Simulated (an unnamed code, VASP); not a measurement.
Te2Mo in VASP and in the unnamed code

```
Te Mo
1.0
     3.36255    0.00000    0.00000
    -1.68128    2.91206    0.00000
     0.00000    0.00000   16.99422
Te Mo
2 1
Direct
  0.33333 0.66667 0.89479
  0.33333 0.66667 0.10521
  0.00000 0.00000 0.00000
```

Change from the starting cell: equal strain along all axes, cell held, atoms relaxed: -3.0 %.

Alike in both runs: task relaxation of the atoms; functional LDA; k mesh 12 × 12 × 2; occupations gaussian, width 0.02 eV; no spin polarisation.

|  | VASP | unnamed code |
| --- | --- | --- |
| version | VASP 6.6.1 | unnamed code |
| potentials or method | VASP PAW LDA potentials, release 64 (Te, Mo_sv) | scalar-relativistic, plane waves, PAW |
| plane-wave cutoff (eV) | 520 | 420 |
| valence electrons in the cell | 26 | 46 |

```tsv
	VASP	unnamed code	unnamed code less VASP
gap on the k mesh at the Fermi level, each at its own relaxed structure (eV)	1.03	1.05	+0.020
```

LDA's correlation is that of Perdew and Zunger in VASP and of Perdew and Wang (1992) in the unnamed code. VASP's potentials hold 26 valence electrons a cell and the unnamed code's 46, so a difference there can come from the potentials and not from the codes. The unnamed code's warnings: stress scf threshold loose.

Spin-orbit coupling is off throughout.

How long it took:

|  | VASP | unnamed code |
| --- | --- | --- |
| wall time | not given | 46 s |
| run on | 1 core | 1 thread |
| processor | virtual AMD Turin | AMD EPYC 7R43 (Zen 3) |
| launch command | `mpirun -np 1 vasp_std > vasp.out` | `dft run input.yaml --threads 1 --pin off --max-ram 2560MiB --backend cpu --events-out ev --progress --plain --runs-dir out` |

Each time is that of a single run on a shared host, so it is rough. The unnamed code's time covers its whole relaxation, of 4 steps. The unnamed code was a development build. These times show the scale of the cost.
